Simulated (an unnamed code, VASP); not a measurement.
## Two plane-wave programs on Ti

```
Ti
1.0
    -1.64100    1.64100    1.64100
     1.64100   -1.64100    1.64100
     3.28200    3.28200    0.00000
Ti
2
Direct
  0.00000 0.00000 0.00539
  0.50000 0.50000 0.49461
```

Change from the starting cell: mode 5 (139.9 1/cm) frozen in, largest displacement +0.025 Å.

Alike in both runs: task single point; functional r2SCAN; k mesh 18 × 18 × 10; occupations gaussian, width 0.15 eV; no spin polarisation.

|  | VASP | unnamed code |
| --- | --- | --- |
| version | VASP 6.6.1 | unnamed code |
| potentials or method | VASP PAW PBE potentials, release 64 (Ti_sv) | scalar-relativistic, plane waves, PAW |
| plane-wave cutoff (eV) | 520 | 500 |
| valence electrons in the cell | 24 | 24 |

|  | VASP | unnamed code | unnamed code less VASP |
| --- | --- | --- | --- |
| gap on the k mesh at the Fermi level (eV) | none | none | - |
| pressure (GPa) | -2.3 | -2.8 | -0.44 |
| traceless stress, the component that is largest in VASP (GPa) | 0.15 | 0.15 | -0.005 |
| rms of the force components (eV/Å) | 0.054 | 0.050 | -0.0040 |

VASP's potentials were made for PBE, not for r2SCAN. Atom by atom the forces differ by 0.004 eV/Å (rms over components). A gap of «none» marks a metal or a gap that the smearing closes. The functional is the same, so the differences come from potentials, cutoffs and numerics.

Cost of the runs:

- unnamed code: 19 s of wall time on 2 threads of an Arm Neoverse V1, started by `dft run input.yaml --threads 2 --pin off --max-ram 5120MiB --backend cpu --events-out ev --progress --plain --runs-dir out`.

Each run was timed once on a shared host, so it is rough. A time includes anything else that the run computed. The unnamed code was a development build.
